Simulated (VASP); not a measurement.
Write the native input for VASP 6.6.1 that does the following.

```yaml
Task: single point
Functional: LDA
Potentials_or_basis: VASP PAW LDA potentials, release 64 (Mg, Rh_pv)
Cutoff: 600 eV
k_mesh: 11 × 11 × 11
Occupations: fermi-dirac, width 0.1 eV
Spin: collinear spin, zero start
Starting_moments: "[0.0, 0.0] μB"
Fixed_moment: 0 μB
Dipole_correction: no
Further_INCAR_settings: ALGO = Normal; EDIFF = 1e-06; NBANDS = 20
```

The structure of MgRh lies in POSCAR:

```
MgRh
1.0
    3.0992000000      0.0000000000      0.0000000000
    0.0000000000      3.0992000000      0.0000000000
    0.0000000000      0.0000000000      3.0992000000
Mg Rh
1 1
Direct
    0.0000000000      0.0000000000      0.0000000000
    0.5000000000      0.5000000000      0.5000000000
```

The input as run:

INCAR

```
ALGO     = Normal         # electronic algorithm
EDIFF    = 1E-6           # SCF threshold, eV
ENCUT    = 600            # plane-wave cutoff, eV
GGA_COMPAT= False        
ISIF     = 2              # what is computed and relaxed
ISMEAR   = -1             # smearing method
ISPIN    = 2              # spin polarisation
LASPH    = True           # aspherical terms in the spheres
LCHARG   = True           # write CHGCAR
LELF     = True           # ELF
LMAXMIX  = 4              # l up to which the mixer works
LORBIT   = 11             # projections on sites
LREAL    = False          # projectors in reciprocal space
LVHAR    = True         
LWAVE    = False          # write WAVECAR
MAGMOM   = 0 0            # initial moments
NBANDS   = 20             # bands
NELM     = 200            # most SCF steps
NUPDOWN  = 0.0            # fixed moment
PREC     = Accurate       # precision mode
SIGMA    = 0.1            # smearing width, eV
```

KPOINTS

```
k-points
0
Gamma
  11 11 11
```

Potentials or basis: VASP PAW LDA potentials, release 64 (Mg, Rh_pv).

Command:

```bash
$ cat potpaw_LDA.64/Mg/POTCAR potpaw_LDA.64/Rh_pv/POTCAR > POTCAR
$ mpirun -np 1 vasp_std > vasp.out
```

It gave:

- Pressure: -6.6 GPa
- Net moment: 0.00 μB per cell
- Valence electrons inside the program's atomic spheres: Mg 0.46; Rh 13.85

Caveat: the cell stands under tension; the total moment is fixed, so each spin has its own Fermi level.

Wall time 48 s on 1 thread of Intel(R) Xeon(R) Processor (Emerald Rapids), with other jobs on the host, peak memory 0.2 GiB.
